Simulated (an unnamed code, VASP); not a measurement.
One calculation of SiNi, two programs

```
Si Ni
1.0
     3.25831    0.00000    0.00000
     0.00000    4.70939    0.00000
     0.00000    0.00000   24.16585
Si Ni
7 7
Cartesian
  0.0000 3.9919 7.5737
  1.6292 0.7349 8.9895
  0.0000 3.9569 10.5641
  1.6292 0.7178 12.0829
  0.0000 3.9569 13.6018
  1.6292 0.7349 15.1763
  0.0000 3.9919 16.5921
  0.0000 1.6415 7.7067
  1.6292 3.1069 9.0771
  0.0000 1.5855 10.5897
  1.6292 3.0865 12.0829
  0.0000 1.5855 13.5761
  1.6292 3.1069 15.0888
  0.0000 1.6415 16.4591
```

Alike in both runs: functional PBE; k mesh 11 × 8 × 1; occupations gaussian, width 0.1 eV; no spin polarisation.

The unnamed code relaxed the structure, and its values are those at the end. VASP's run is a single point on that final structure, the one shown.

|  | VASP | unnamed code |
| --- | --- | --- |
| version | VASP 6.6.1 | unnamed code |
| potentials or method | VASP PAW PBE potentials, release 64 (Si, Ni) | scalar-relativistic, plane waves, PAW |
| plane-wave cutoff (eV) | 520 | 420 |
| valence electrons in the cell | 98 | 154 |

|  | VASP | unnamed code | unnamed code less VASP |
| --- | --- | --- | --- |
| gap on the k mesh at the Fermi level (eV) | none | none | - |
| rms of the force components (eV/Å) | 0.008 | 0.004 | -0.0036 |

A gap of «none» marks a metal or a gap that the smearing closes. With one functional, cell and mesh, what is left measures potentials, basis and numerics. VASP's potentials hold 98 valence electrons a cell and the unnamed code's 154, so a difference there can come from the potentials and not from the codes. The unnamed code's warnings: xc potential rough in thin density.

Time and hardware:

- unnamed code: 9.1 min of wall time on 2 threads of an Arm Neoverse V2, started by `dft run input.yaml --threads 2 --pin off --max-ram 5120MiB --backend cpu --events-out ev --progress --plain --runs-dir out`.

Each time is that of a single run on a host shared with other jobs, which can slow it. The unnamed code's time covers its whole relaxation, of 5 steps. The unnamed code was a development build.
